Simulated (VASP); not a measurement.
Set up this calculation in VASP 6.6.1, as the native input.

| Property | Result |
| --- | --- |
| Task | single point |
| Functional | PBEsol |
| Potentials or basis | VASP PAW PBE potentials, release 64 (Pt, Se) |
| Cutoff | 520 eV |
| k mesh | 12 × 12 × 10 |
| Occupations | gaussian, width 0.15 eV |
| Spin | no spin polarisation |
| Dipole correction | no |
| Further INCAR settings | ALGO = Fast; EDIFF = 1e-06; NBANDS = 18 |

The structure of PtSe2 lies in POSCAR:

```
PtSe2
1.0
    3.7607249071      0.0000000000      0.0000000000
   -1.8803624535      3.2568833062      0.0000000000
    0.0000000000      0.0000000000      4.8633103101
Pt Se
1 2
Direct
   -0.0397730513     -0.0198865256      0.0155517877
    0.3333333333      0.6666666667      0.2606754608
    0.6666666667      0.3333333333      0.7393245392
```

This cell differs from its parent crystal: all Pt atoms moved +0.150 Å, as atom 1 towards its neighbour atom 2 (Se) at 2.514 Å.

These files were run (other wordings do the same):

INCAR

```
SYSTEM = PtSe2
PREC = Accurate
ENCUT = 520
EDIFF = 1E-6
ISMEAR = 0
SIGMA = 0.15
LREAL = .False.
LASPH = .True.
NELM = 100
ALGO = Fast
ISIF = 2
LWAVE = .False.
LCHARG = .False.
GGA = PS
NBANDS = 18
```

KPOINTS

```
Automatic mesh
0
Gamma
  12 12 10
  0 0 0
```

Potentials or basis: VASP PAW PBE potentials, release 64 (Pt, Se).

Command:

```console
$ cat potpaw_PBE.64/Pt/POTCAR potpaw_PBE.64/Se/POTCAR > POTCAR
$ mpirun -np 1 vasp_std > vasp.out
```

It gave:

```
Pressure               : 1.4 GPa
Largest force          : 2.325 eV/Å
Band gap on the k mesh : zero (bands 11 and 12 overlap by 0.63 eV)
```

Caveat: the cell differs from its parent crystal (all Pt atoms moved +0.150 Å, as atom 1 towards its neighbour atom 2 (Se) at 2.514 Å); the PAW data sets were made with another functional, which shifts forces and pressure a little; spin-orbit coupling is left out, which moves the levels of the heavy elements.

Wall time 6.8 min on 1 thread of Oxide Virtual Turin-like Processor, with other jobs on the host, peak memory 0.48 GiB.
